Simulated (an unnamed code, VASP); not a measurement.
## Two plane-wave programs on Zr3H2

Contents of INCAR:

```
ALGO     = Fast           # electronic algorithm
EDIFF    = 1E-6           # SCF threshold, eV
EDIFFG   = -0.04          # ionic threshold
ENCUT    = 600            # plane-wave cutoff, eV
GGA      = PE             # functional
IBRION   = 2              # ionic algorithm
ISIF     = 3              # what is computed and relaxed
ISMEAR   = 0              # smearing method
LASPH    = T              # aspherical terms in the spheres
LCHARG   = F              # write CHGCAR
LREAL    = F              # projectors in reciprocal space
LWAVE    = F              # write WAVECAR
NELM     = 60             # most SCF steps
NSW      = 90             # ionic steps
PREC     = Accurate       # precision mode
SIGMA    = 0.1            # smearing width, eV
```

File KPOINTS:

```
k-points
0
Gamma
  6 6 6
```

The input POSCAR:

```
Zr3H2
1.0
    4.8074725240      0.0000000000      0.0000000000
   -2.4037362620      4.1633933338      0.0000000000
    0.0000000000      0.0000000000      3.7022568749
Zr H
3 2
Direct
    0.5000000000      0.0000000000      0.1250000000
    0.0000000000      0.5000000000      0.1250000000
    0.5000000000      0.5000000000      0.1250000000
    0.6666666667      0.3333333333      0.2500000000
    0.3333333333      0.6666666667      0.2500000000
```

Input for the unnamed code:

```yaml
crystal:
  lattice:
    - [4.807472524, 0.0, 0.0]
    - [-2.403736262, 4.1633933338, 0.0]
    - [0.0, 0.0, 3.7022568749]
  atoms:
    - { symbol: Zr, position: [0.5, 0.0, 0.125] }
    - { symbol: Zr, position: [0.0, 0.5, 0.125] }
    - { symbol: Zr, position: [0.5, 0.5, 0.125] }
    - { symbol: H, position: [0.6666666667, 0.3333333333, 0.25] }
    - { symbol: H, position: [0.3333333333, 0.6666666667, 0.25] }
basis:
  ecutwfc: 420
kpoints:
  mp_grid: { grid: [6, 6, 6] }
hamiltonian:
  xc: pbe
scf:
  occupations: { method: gaussian, width: 0.1 }
  lower_state_search: "off"
output:
  forces: true
  stress: true
  eigenvalues: true
relax:
  adjacent_minimum: "off"
  f_tol: 0.04
  max_steps: 70
  cell: { stress_tol: 0.4 }
```

Alike in both runs: task relaxation of cell and atoms; functional PBE; k mesh 6 × 6 × 6; occupations gaussian, width 0.1 eV; no spin polarisation.

|  | VASP | unnamed code |
| --- | --- | --- |
| version | VASP 6.6.1 | unnamed code |
| potentials or method | VASP PAW PBE potentials, release 64 (Zr_sv, H) | scalar-relativistic, plane waves, PAW |
| plane-wave cutoff (eV) | 600 | 420 |
| valence electrons in the cell | 38 | 38 |

VASP gave:

| Quantity | Value |
| --- | --- |
| gap on the k mesh at the Fermi level, each at its own relaxed structure (eV) | none |
| relaxed volume (Å³/atom) | 18.12 |
| relaxed length of the cell vector where the two differ most in proportion (Å) | 5.932 |

Q: What did the unnamed code give for the same quantities?

A: gap on the k mesh at the Fermi level, each at its own relaxed structure (eV): none; relaxed volume (Å³/atom): 18.15; relaxed length of the cell vector where the two differ most in proportion (Å): 5.940.

A gap of «none» marks a metal or a gap that the smearing closes.

Noted on VASP's run: the volume moved by over 15 %.

Time and hardware:

|  | unnamed code | VASP |
| --- | --- | --- |
| wall time | 59 s | not given |
| run on | 1 thread | 1 core |
| processor | Arm Neoverse V2 | virtual AMD Turin |
| launch command | `dft run input.yaml --threads 1 --pin off --max-ram 2560MiB --backend cpu --events-out ev --progress --plain --runs-dir out` | `mpirun -np 1 vasp_std > vasp.out` |

Each time is that of a single run on a host shared with other jobs, which can slow it. The unnamed code's time covers its whole relaxation, of 12 steps. The unnamed code was a development build.
